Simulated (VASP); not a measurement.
Here is a VASP 6.6.1 calculation.

Contents of POSCAR:

```
Al
1.0
    0.0000000000      3.0631333503      3.0631333503
    3.0631333503      0.0000000000      3.0631333503
    3.0631333503      3.0631333503      0.0000000000
Al
2
Direct
    0.0000000000      0.0000000000      0.0000000000
    0.2500000000      0.2500000000      0.2500000000
```

Contents of INCAR.step1:

```
SYSTEM = Al
  PREC = Accurate
  ENCUT = 520
  ISMEAR = -1
  SIGMA = 0.08
  LREAL = .False.
  LASPH = .True.
  NELM = 100
  NBANDS = 10
  GGA = PE
  ALGO = Normal
  EDIFF = 1E-4
  LWAVE = .True.
  LCHARG = .False.
```

File INCAR.step2:

```
SYSTEM = Al
  PREC = Accurate
  ENCUT = 520
  EDIFF = 1E-8
  ISMEAR = -1
  SIGMA = 0.08
  LREAL = .False.
  LASPH = .True.
  NELM = 100
  ALGO = Normal
  ISIF = 2
  LWAVE = .False.
  LCHARG = .False.
  METAGGA = R2SCAN
  LMIXTAU = .True.
  LEFG = .True.
  NBANDS = 10
  ISTART = 1
```

File KPOINTS:

```
regular mesh
0
Gamma
  9 9 9
  0 0 0
```

Potentials or basis: VASP PAW PBE potentials, release 64 (Al).

Command:

```sh
$ cat potpaw_PBE.64/Al/POTCAR > POTCAR
$ cp INCAR.step1 INCAR
$ mpirun -np 1 vasp_std > vasp.out
$ cp INCAR.step2 INCAR
$ mpirun -np 1 vasp_std > vasp.out
```

Problem. Estimate the band gap on the k mesh.

Solution. Zero (band 3 reaches 4.63 eV, above the bottom of band 4 at 1.49 eV).

Problem. What does it give for the pressure?

Solution. -1.9 GPa.

Caveat: without QUAD_EFG the Cq values of the log hold for a quadrupole moment of 1 mb, not for the nuclei; the PAW data sets were made with another functional, which shifts forces and pressure a little.

Run time: the VASP run behind this (2 atoms in its input) needed 52 s of wall time on one MPI rank of Intel Xeon Platinum 8488C (Sapphire Rapids). The host was shared with other jobs.
